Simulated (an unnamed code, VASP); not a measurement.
# SiO3 in VASP and in the unnamed code

```xyz
4
Lattice="3.4747 0.0000 0.0000 0.0000 3.4747 0.0000 0.0000 0.0000 3.4747" Properties=species:S:1:pos:R:3 pbc="T T T"
Si    0.0000    0.0000    0.0000
O     1.7373    0.0000    0.0000
O     0.0000    1.7373    0.0000
O     0.0000    0.0000    1.7373
```

Change from the starting cell: species swapped into the NbF3 type (Pm-3m, No. 221).

Alike in both runs: functional PBE; k mesh 5 × 5 × 5; occupations gaussian, width 0.2 eV; no spin polarisation.

The unnamed code relaxed the structure, and its values are those at the end. VASP's run is a single point on that final structure, the one shown.

|  | VASP | unnamed code |
| --- | --- | --- |
| version | VASP 6.6.1 | unnamed code |
| potentials or method | VASP PAW PBE potentials, release 64 (Si, O), cutoff 600 eV | scalar-relativistic, plane waves, PAW |
| valence electrons in the cell | 22 | 22 |

The unnamed code gave:

- gap on the k mesh at the Fermi level (eV): none
- pressure (GPa): 0.0

Question: Estimate VASP's values.

Answer: gap on the k mesh at the Fermi level (eV): none; pressure (GPa): -0.3.

A gap of «none» marks a metal or a gap that the smearing closes.

The k mesh is coarse, so the values compare programs but aren't converged.

Cost of the runs:

|  | VASP | unnamed code |
| --- | --- | --- |
| wall time | not given | 2.7 s |
| run on | 1 core | 1 thread |
| processor | Intel Xeon 6975P-C (Granite Rapids) | AMD EPYC 9R45 (Zen 5) |
| launch command | `mpirun -np 1 vasp_std > vasp.out` | `dft run input.yaml --threads 1 --pin off --max-ram 2560MiB --backend cpu --events-out ev --progress --plain --runs-dir out` |

Each time is that of a single run on a shared host, so it is rough. The unnamed code's time covers its whole relaxation, of 7 steps. The unnamed code was a development build. These times show the scale of the cost.
